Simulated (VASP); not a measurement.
Set up this calculation in VASP 6.6.1, as the native input.

| Item | Value |
| --- | --- |
| Task | single point |
| Functional | PBE |
| Potentials or basis | VASP PAW PBE potentials, release 64 (Mo_sv) |
| Cutoff | 400 eV |
| k mesh | 11 × 11 × 1 |
| Occupations | gaussian, width 0.1 eV |
| Spin | no spin polarisation |
| Dipole correction | yes |
| Further INCAR settings | ALGO = Normal; EDIFF = 1e-06; NBANDS = 36; NELMDL = -8 |

The structure of Mo lies in POSCAR:

```
Mo
1.0
    3.1604413624      0.0000000000      0.0000000000
    0.0000000000      3.1604413624      0.0000000000
    0.0000000000      0.0000000000     19.7406620436
Mo
4
Direct
    0.5000000000      0.5000000000      0.3799264677
    0.0000000000      0.0000000000      0.4599754892
    0.5000000000      0.5000000000      0.5400245108
    0.0000000000      0.0000000000      0.6200735323
```

The input as run:

INCAR

```
PREC = Accurate
ENCUT = 400
EDIFF = 1E-6
ISMEAR = 0
SIGMA = 0.1
LREAL = False
LASPH = True
NELM = 120
ALGO = Normal
ISIF = 2
LWAVE = False
LCHARG = False
LDIPOL = True
IDIPOL = 3
DIPOL = 0.5 0.5 0.500
GGA = PE
NBANDS = 36
GGA_COMPAT = False
NELMDL = -8
```

KPOINTS

```
Automatic mesh
0
Gamma
  11 11 1
```

Potentials or basis: VASP PAW PBE potentials, release 64 (Mo_sv).

Command:

```bash
$ cat potpaw_PBE.64/Mo_sv/POTCAR > POTCAR
$ mpirun -np 1 vasp_std > vasp.out
```

It gave:

| Property | Result |
| --- | --- |
| Largest force | 1.696 eV/Å |
| Band gap on the k mesh | zero (bands 28 and 29 overlap by 1.74 eV) |

It took 3.5 min on 1 thread of Intel(R) Xeon(R) Processor (Emerald Rapids) (shared host), peak memory 0.3 GiB.
